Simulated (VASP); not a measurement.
# SrCl2 (Fm-3m) in VASP: a series of runs

The runs below take SrCl2 through single point, with PBE.

Everything below comes from runs of VASP 6.6.1. Logs are shortened: lines on timing, memory, paths and dates and some standing lists are left out, and cuts for length are marked.

## Step 1: The cell of the first run

It takes space group Fm-3m (No. 225, cubic). Conventional cell: a = 6.971 Å, b = 6.971 Å, c = 6.971 Å, α = 90.00°, β = 90.00°, γ = 90.00°. Sr (site symmetry m-3m) has 8 Cl at 3.02 Å within 4.0 Å. Cl (site symmetry -43m) has 4 Sr at 3.02 Å and 6 Cl at 3.49 Å within 4.0 Å.

## Step 2: Single point, PBE, collinear spin, zero start

File INCAR:

```
SYSTEM = SrCl2
ALGO = Normal
EDIFF = 1E-6
ENCUT = 500
GGA = PE
GGA_COMPAT = .FALSE.
ISIF = 2
ISMEAR = 0
ISPIN = 2
ISYM = 0
LASPH = .TRUE.
LCHARG = .TRUE.
LELF = .TRUE.
LORBIT = 11
LREAL = .FALSE.
LVHAR = .TRUE.
LWAVE = .FALSE.
MAGMOM = 0 0 0
NBANDS = 23
NELM = 200
PREC = Accurate
SIGMA = 0.1
```

File KPOINTS:

```
Automatic mesh
0
Gamma
  2 4 1
  0.25 0.25 0.25
```

File POSCAR:

```
SrCl2
1.0
    0.0000000000      3.4855000000      3.4855000000
    3.4855000000      0.0000000000      3.4855000000
    3.4855000000      3.4855000000      0.0000000000
Sr Cl
1 2
Direct
    0.0000000000      0.0000000000      0.0000000000
    0.2500000000      0.2500000000      0.2500000000
    0.7500000000      0.7500000000      0.7500000000
```

Potentials or basis: VASP PAW PBE potentials, release 64 (Sr_sv, Cl).

Started as:

```bash
$ cat potpaw_PBE.64/Sr_sv/POTCAR potpaw_PBE.64/Cl/POTCAR > POTCAR
$ mpirun -np 1 vasp_std > vasp.out
```

OUTCAR:

```text
SYSTEM = SrCl2
   EDIFF = 1E-6
   ENCUT = 500
   GGA = PE
   ISIF = 2
   ISMEAR = 0
   ISPIN = 2
   ISYM = 0
   LASPH = .TRUE.
   LORBIT = 11
   LREAL = .FALSE.
   NELM = 200
   PREC = Accurate

 ion  position               nearest neighbor table
   1  0.000  0.000  0.000-   3 3.02   3 3.02   3 3.02   2 3.02   3 3.02   2 3.02   2 3.02   2 3.02

   2  0.250  0.250  0.250-   1 3.02   1 3.02   1 3.02   1 3.02
   3  0.750  0.750  0.750-   1 3.02   1 3.02   1 3.02   1 3.02

IMPORTANT INFORMATION: All symmetrisations will be switched off!
NOSYMM: (Re-)initialisation of all symmetry stuff for point group C_1.

----------------------------------------------------------------------------------------

                                     Primitive cell

  volume of cell :      84.6887

  direct lattice vectors                    reciprocal lattice vectors
     0.000000000  3.485500000  3.485500000    -0.143451442  0.143451442  0.143451442
     3.485500000  0.000000000  3.485500000     0.143451442 -0.143451442  0.143451442
     3.485500000  3.485500000  0.000000000     0.143451442  0.143451442 -0.143451442

  length of vectors
     4.929241372  4.929241372  4.929241372     0.248465185  0.248465185  0.248465185

  position of ions in fractional coordinates (direct lattice)
     0.000000000  0.000000000  0.000000000
     0.250000000  0.250000000  0.250000000
     0.750000000  0.750000000  0.750000000

  ion indices of the primitive-cell ions
   primitive index   ion index
                 1           1
                 2           2
                 3           3

----------------------------------------------------------------------------------------

 KPOINTS: Automatic mesh

Automatic generation of k-mesh.
 Grid dimensions read from file:
 generate k-points for:    2    4    1

 Generating k-lattice:

  Cartesian coordinates                     Fractional coordinates (reciprocal lattice)
    -0.071725721  0.071725721  0.071725721     0.500000000  0.000000000  0.000000000
     0.035862860 -0.035862860  0.035862860     0.000000000  0.250000000  0.000000000
     0.143451442  0.143451442 -0.143451442     0.000000000  0.000000000  1.000000000

  Length of vectors
     0.124232593  0.062116296  0.248465185

  Shift w.r.t. Gamma in fractional coordinates (k-lattice)
     0.250000000  0.250000000  0.250000000

 -----------------------------------------------------------------------------
|                                                                             |
|           W    W    AA    RRRRR   N    N  II  N    N   GGGG   !!!           |
|           W    W   A  A   R    R  NN   N  II  NN   N  G    G  !!!           |
|           W    W  A    A  R    R  N N  N  II  N N  N  G       !!!           |
|           W WW W  AAAAAA  RRRRR   N  N N  II  N  N N  G  GGG   !            |
|           WW  WW  A    A  R   R   N   NN  II  N   NN  G    G                |
|           W    W  A    A  R    R  N    N  II  N    N   GGGG   !!!           |
|                                                                             |
|     Your reciprocal lattice and k-lattice belong to different lattice       |
|     classes:                                                                |
|                                                                             |
|        The reciprocal lattice is body-centered cubic,                       |
|        whereas your k-lattice is simple monoclinic.                         |
|                                                                             |
|     Results are often still useful ...                                      |
|                                                                             |
 -----------------------------------------------------------------------------

 WARNING: IBZKPT: internal override: KBLOWUP is changed to .FALSE.
      ... skipping the blow-up phase ...

 Subroutine IBZKPT returns following result:
 ===========================================

 Found      8 irreducible k-points:

 Following reciprocal coordinates:
            Coordinates               Weight
  0.125000  0.062500  0.250000      1.000000
 -0.375000  0.062500  0.250000      1.000000
  0.125000  0.312500  0.250000      1.000000
 -0.375000  0.312500  0.250000      1.000000
  0.125000 -0.437500  0.250000      1.000000
 -0.375000 -0.437500  0.250000      1.000000
  0.125000 -0.187500  0.250000      1.000000
 -0.375000 -0.187500  0.250000      1.000000
   k-points           NKPTS =      8   k-points in BZ     NKDIM =      8   number of bands    NBANDS=     23
   number of dos      NEDOS =    301   number of ions     NIONS =      3
   total plane-waves  NPLWV =  46656
   dimension x,y,z NGX =    36 NGY =   36 NGZ =   36
   dimension x,y,z NGXF=    72 NGYF=   72 NGZF=   72
   ions per type =               1   2
   NGX,Y,Z   is equivalent  to a cutoff of  12.14, 12.14, 12.14 a.u.
   NGXF,Y,Z  is equivalent  to a cutoff of  24.28, 24.28, 24.28 a.u.
 SYSTEM =  SrCl2
   PREC   = accura    normal or accurate (medium, high low for compatibility)
   ISTART =      0    job   : 0-new  1-cont  2-samecut
   ICHARG =      2    charge: 1-file 2-atom 10-const
   ISPIN  =      2    spin polarized calculation?
   LNONCOLLINEAR =      F non collinear calculations
   LSORBIT =      F    spin-orbit coupling
   LASPH  =      T    aspherical Exc in radial PAW
   ENCUT  =  500.0 eV  36.75 Ry    6.06 a.u.   8.99  8.99  8.99*2*pi/ulx,y,z
   NELM   =    200;   NELMIN=  2; NELMDL= -5     # of ELM steps
   EDIFF  = 0.1E-05   stopping-criterion for ELM
   LREAL  =      F    real-space projection
   EDIFFG = 0.1E-04   stopping-criterion for IOM
   NSW    =      0    number of steps for IOM
   IBRION =     -1    ionic relax: 0-MD 1-quasi-New 2-CG
   NFREE  =      0    steps in history (QN), initial steepest desc. (CG)
   ISIF   =      2    stress and relaxation
   ISYM   =      0    0-nonsym 1-usesym 2-fastsym
   POTIM  = 0.5000    time-step for ionic-motion
   TEBEG  =    0.0;   TEEND  =   0.0 temperature during run
   PSTRESS=    0.0 pullay stress
   NELECT =      24.0000    total number of electrons
   NUPDOWN=      -1.0000    fix difference up-down
   EMIN   =  10.00;   EMAX   =-10.00  energy-range for DOS
   EFERMI =   0.00;   METHOD = LEGACY
   ISMEAR =     0;   SIGMA  =   0.10  broadening in eV -4-tet -1-fermi 0-gaus
   EFERMI_NEDOS =   21; number of points for ismear=-14 and -15
   IALGO  =     38    algorithm
   IMIX   =      4    mixing-type and parameters
     AMIX     =   0.40;   BMIX     =  1.00
     AMIX_MAG =   1.60;   BMIX_MAG =  1.00
  volume/ion in A,a.u.               =      28.23       190.50
  Fermi-wavevector in a.u.,A,eV,Ry     =   1.075318  2.032056 15.732530  1.156308
  Thomas-Fermi vector in A             =   2.211171
   LORBIT       =     11    0 simple, 1 ext, 2 COOP (PROOUT), +10 PAW based schemes
   GGA     = PE    functional components
   LHFCALC =     F    Hartree Fock is set to
   AEXX    =    0.0000 exact exchange contribution
   IVDW    =     0    specifies the selected vdW correction
   LEPSILON=     F    determine dielectric tensor
   LRPA    =     F    only Hartree local field effects (RPA)
 spin polarized calculation
 Gauss-broadening in eV      SIGMA  =   0.10
  energy-cutoff  :      500.00
  volume of cell :       84.69
 maximum number of plane-waves:      2172
   NGX = 17   NGY = 17   NGZ = 17

 number of electron      24.0000003 magnetization      -0.0000000

 number of electron      24.0000003 magnetization       0.0000000

 Free energy of the ion-electron system (eV)
  ---------------------------------------------------
  ext. energy  EPLUGINS =         0.00000000
  ---------------------------------------------------
  free energy    TOTEN  =       -12.77643304 eV

  energy without entropy =      -12.77643304  energy(sigma->0) =      -12.77643304

 E-fermi :   0.6004     XC(G=0):  -8.2942

 val. band max:        0.0344278085   @ k =  -0.3750  -0.4375   0.2500
 cond. band min:       6.1621013266   @ k =  -0.3750  -0.4375   0.2500
 fundamental gap:      6.1276735181
 Fermi energy:         0.6004326098

 spin component 1

 k-point     1 :       0.1250    0.0625    0.2500
  band No.  band energies     occupation
      1     -32.7119      1.00000
      2     -14.8312      1.00000
      3     -14.7203      1.00000
      4     -14.7116      1.00000
      5     -12.9088      1.00000
      6     -12.3781      1.00000
[... 15 lines left out ...]
     22      13.2041      0.00000
     23      14.0163      0.00000
[... 158 lines left out ...]
  band No.  band energies     occupation
      1     -32.7091      1.00000
      2     -14.9357      1.00000
      3     -14.8609      1.00000
      4     -14.7341      1.00000
      5     -12.5110      1.00000
      6     -12.4711      1.00000
[... 15 lines left out ...]
     22      11.9174      0.00000
     23      12.4337      0.00000
 Fermi energy:         0.6004326098

 spin component 2

 k-point     1 :       0.1250    0.0625    0.2500
  band No.  band energies     occupation
      1     -32.7119      1.00000
      2     -14.8312      1.00000
      3     -14.7203      1.00000
      4     -14.7116      1.00000
      5     -12.9088      1.00000
      6     -12.3781      1.00000
[... 15 lines left out ...]
     22      13.2041      0.00000
     23      14.0163      0.00000
[... 159 lines left out ...]
      1     -32.7091      1.00000
      2     -14.9357      1.00000
      3     -14.8609      1.00000
      4     -14.7341      1.00000
      5     -12.5110      1.00000
      6     -12.4711      1.00000
[... 15 lines left out ...]
     22      11.9174      0.00000
     23      12.4337      0.00000

------------------------ aborting loop because EDIFF is reached ----------------------------------------

  FORCE on cell =-STRESS in cart. coord.  units (eV):
  Direction    XX          YY          ZZ          XY          YZ          ZX
  --------------------------------------------------------------------------------------
  -------------------------------------------------------------------------------------
  Total        0.6260872      0.6263065      0.5434387     -0.0737312     -0.0082155      0.0083884
  in kB       11.8445933     11.8487411     10.2810132     -1.3948791     -0.1554245      0.1586954
  external PRESSURE =      11.3247826 kB  Pullay stress =       0.0000000 kB

 VOLUME and BASIS-vectors are now :
 -----------------------------------------------------------------------------
  energy-cutoff  :      500.00
  volume of cell :       84.69
      direct lattice vectors                 reciprocal lattice vectors
     0.000000000  3.485500000  3.485500000    -0.143451442  0.143451442  0.143451442
     3.485500000  0.000000000  3.485500000     0.143451442 -0.143451442  0.143451442
     3.485500000  3.485500000  0.000000000     0.143451442  0.143451442 -0.143451442

 POSITION                                       TOTAL-FORCE (eV/Angst)
 -----------------------------------------------------------------------------------
      0.00000      0.00000      0.00000         0.000000     -0.000000      0.000000
      1.74275      1.74275      1.74275         0.023971     -0.023917      0.000107
      5.22825      5.22825      5.22825        -0.023972      0.023917     -0.000107
 -----------------------------------------------------------------------------------
    total drift:                               -0.000001      0.000001      0.000002

  FREE ENERGIE OF THE ION-ELECTRON SYSTEM (eV)
  ---------------------------------------------------
  free  energy   TOTEN  =       -12.7764330421 eV

  energy  without entropy=      -12.7764330421  energy(sigma->0) =      -12.77643304

 total charge

# of ion       s       p       d       tot
------------------------------------------
    1        1.997   5.775   0.153   7.925
    2        1.592   3.587   0.000   5.179
    3        1.592   3.587   0.000   5.179
--------------------------------------------------
tot          5.181  12.948   0.153  18.282

 magnetization (x)

# of ion       s       p       d       tot
------------------------------------------
    1        0.000  -0.000   0.000   0.000
    2        0.000  -0.000   0.000  -0.000
    3        0.000  -0.000   0.000  -0.000
--------------------------------------------------
tot          0.000  -0.000   0.000   0.000
```

Run time: 75 s. Hardware: 1 thread of Intel Xeon 8259CL, shared host; peak memory 0.24 GiB.

What came out:

```
Free energy                                           : -12.7764 eV
Pressure                                              : 1.1 GPa
Band gap on the k mesh                                : 6.13 eV
Net moment                                            : 0.00 μB per cell
Valence electrons inside the program's atomic spheres : Sr 7.92; Cl 5.18
```

Stress tensor (GPa, compression positive):
```
 1.18 -0.14  0.02
-0.14  1.18 -0.02
 0.02 -0.02  1.03
```

Levels at points of the mesh, in eV from the valence-band top:
Spin up:
```csv
k point,band 9,band 10,band 11,band 12,band 13,band 14,band 15,band 16
"(0.12, 0.06, 0.25)",-1.59,-0.89,-0.42,-0.21,6.31,6.51,6.55,8.13
```
Spin down:
```
           k point  band 9  band 10  band 11  band 12  band 13  band 14  band 15  band 16
(0.12, 0.06, 0.25)   -1.59    -0.89    -0.42    -0.21     6.31     6.51     6.55     8.13
```

Caveat: the k points lie up to 0.64 Å⁻¹ apart; a shifted mesh leaves out Γ, where band edges can lie. As with any semilocal functional, this PBE gap is likely too small.

[end of part 1 of 3]
